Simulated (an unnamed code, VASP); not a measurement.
In2Au: VASP beside the unnamed code

The input INCAR:

```
SYSTEM = In2Au
ALGO     = Normal         ! electronic algorithm
EDIFF    = 1E-6           ! SCF threshold, eV
ENCUT    = 520            ! plane-wave cutoff, eV
GGA      = CA             ! functional
ISIF     = 2              ! what is computed and relaxed
ISMEAR   = -1             ! smearing method
LASPH    = .True.         ! aspherical terms in the spheres
LCHARG   = .False.        ! write CHGCAR
LREAL    = .False.        ! projectors in reciprocal space
LWAVE    = .False.        ! write WAVECAR
NBANDS   = 26             ! bands
NELM     = 80             ! most SCF steps
PREC     = Accurate       ! precision mode
SIGMA    = 0.05           ! smearing width, eV
```

The input KPOINTS:

```
k-points
0
Gamma
  10 10 10
  0 0 0
```

The input POSCAR:

```
In2Au
1.0
    0.0000000000      3.2510000000      3.3160200000
    3.2510000000      0.0000000000      3.3160200000
    3.2510000000      3.2510000000      0.0000000000
In Au
2 1
Direct
    0.2500000000      0.2500000000      0.2500000000
    0.7500000000      0.7500000000      0.7500000000
    0.0000000000      0.0000000000      0.0000000000
```

Input for the unnamed code:

```yaml
crystal:
  lattice:
    - [0.0, 3.251, 3.31602]
    - [3.251, 0.0, 3.31602]
    - [3.251, 3.251, 0.0]
  atoms:
    - { symbol: In, position: [0.25, 0.25, 0.25] }
    - { symbol: In, position: [0.75, 0.75, 0.75] }
    - { symbol: Au, position: [0.0, 0.0, 0.0] }
kpoints:
  mp_grid: { grid: [10, 10, 10] }
  band_path:
    path:
      - [0.0, 0.0, 0.0]
      - [0.0, 0.5, 0.5]
      - [0.25, 0.75, 0.5]
      - [0.0, 0.5, 0.0]
      - [0.0, 0.0, 0.0]
      - [0.5, 0.5, 0.0]
      - [0.3701460977, 0.6298539023, 0.0]
      - [-0.3701460977, 0.3701460977, 0.0]
      - [0.0, 0.0, 0.0]
    npoints: 5
scf:
  occupations: { method: fermi_dirac, width: 0.05 }
hamiltonian:
  xc: lda
  pseudopotentials: { kind: all_electron, lapw: { basis_error: 0.0005 } }
output:
  forces: true
  stress: true
  eigenvalues: true
```

Change from the starting cell: zz strain of +2 %.

Alike in both runs: task single point; functional LDA; k mesh 10 × 10 × 10; occupations fermi-dirac, width 0.05 eV; no spin polarisation.

```csv
,VASP,unnamed code
version,VASP 6.6.1,unnamed code
potentials or method,"VASP PAW LDA potentials, release 64 (In_d, Au), cutoff 520 eV","all-electron LAPW, scalar-relativistic"
```

```csv
,VASP,unnamed code,unnamed code less VASP
pressure (GPa),-2.5,-2.6,-0.09
"traceless stress, the component that is largest in VASP (GPa)",-0.40,-0.40,+0.003
```

LDA's correlation is that of Perdew and Zunger in VASP and of Perdew and Wang (1992) in the unnamed code. The unnamed code ran all-electron here, and VASP with PAW potentials.

Spin-orbit coupling is off throughout.

Cost of the runs:

- unnamed code: 128 s of wall time on 1 thread of an Arm Neoverse V1, started by `dft run input.yaml --threads 1 --pin off --max-ram 4096MiB --backend cpu --events-out ev --progress --plain --runs-dir out`.

Each time is that of a single run on a shared host, so it is rough. A run may also have computed things that aren't shown. The unnamed code was a development build. These times show the scale of the cost.
